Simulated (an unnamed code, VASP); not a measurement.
## Two plane-wave programs on BiTe

```
Bi Te
1.0
     3.86509    0.00000    0.00000
     0.00000    3.90413    0.00000
     0.00000    0.00000    3.90413
Bi Te
1 1
Direct
  0.00000 0.00000 0.00000
  0.50000 0.50000 0.50000
```

Change from the starting cell: strain e1 = -0.01, atoms carried along.

Alike in both runs: task single point; functional r2SCAN; k mesh 10 × 10 × 10; occupations gaussian, width 0.05 eV; no spin polarisation.

|  | VASP | unnamed code |
| --- | --- | --- |
| version | VASP 6.6.1 | unnamed code |
| potentials or method | VASP PAW PBE potentials, release 64 (Bi_d, Te) | scalar-relativistic, plane waves, PAW |
| plane-wave cutoff (eV) | 520 | 500 |
| valence electrons in the cell | 21 | 31 |

```tsv
	VASP	unnamed code	unnamed code less VASP
gap on the k mesh at the Fermi level (eV)	none	none	-
pressure (GPa)	0.6	0.6	0.00
traceless stress, the component that is largest in VASP (GPa)	0.60	0.60	0.000
```

VASP's potentials were made for PBE, not for r2SCAN. A gap of «none» marks a metal or a gap that the smearing closes. With one functional, cell and mesh, what is left measures potentials, basis and numerics. VASP's potentials hold 21 valence electrons a cell and the unnamed code's 31, so a difference there can come from the potentials and not from the codes.

Neither program's run includes spin-orbit coupling.

Run times:

- unnamed code: 8 s of wall time on 2 threads of an Arm Neoverse V2, started by `dft run input.yaml --threads 2 --pin off --max-ram 2662MiB --backend cpu --events-out ev --progress --plain --runs-dir out`.

Each run was timed once on a host shared with other jobs, which can slow it. A run may also have computed things that aren't shown. The unnamed code was a development build.
